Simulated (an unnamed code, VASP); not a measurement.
One calculation of In3Se, two programs

```
In Se
1.0
     4.70892    0.00000    0.00000
     0.00000    4.70892    0.00000
     0.00000    0.00000    4.61569
In Se
3 1
Direct
  0.00000 0.50000 0.50000
  0.50000 0.00000 0.50000
  0.50000 0.50000 0.00000
  0.00000 0.00000 0.00000
```

Alike in both runs: task single point; functional PBEsol; dispersion D3(BJ); k mesh 10 × 10 × 10; occupations gaussian, width 0.15 eV; no spin polarisation.

|  | VASP | unnamed code |
| --- | --- | --- |
| version | VASP 6.6.1 | unnamed code |
| potentials or method | VASP PAW PBE potentials, release 64 (In_d, Se) | scalar-relativistic, plane waves, PAW |
| plane-wave cutoff (eV) | 520 | 420 |
| valence electrons in the cell | 45 | 55 |

```tsv
	VASP	unnamed code	unnamed code less VASP
gap on the k mesh at the Fermi level (eV)	none	none	-
pressure (GPa)	-2.5	-2.5	+0.01
```

VASP's potentials were made for PBE, not for PBEsol, and the unnamed code warns of the same on its side. A gap of «none» marks a metal or a gap that the smearing closes. VASP's potentials hold 45 valence electrons a cell and the unnamed code's 55, so a difference there can come from the potentials and not from the codes.

Run times:

|  | VASP | unnamed code |
| --- | --- | --- |
| wall time | not given | 5.8 s |
| run on | 1 core | 2 threads |
| processor | Intel Xeon Platinum 8488C (Sapphire Rapids) | Intel Xeon 6975P-C (Granite Rapids) |
| launch command | `mpirun -np 1 vasp_std > vasp.out` | `dft run input.yaml --threads 2 --pin off --max-ram 4096MiB --backend cpu --events-out ev --progress --plain --runs-dir out` |

Each time is that of a single run on a shared host, so it is rough. A run may also have computed things that aren't shown. The unnamed code was a development build.
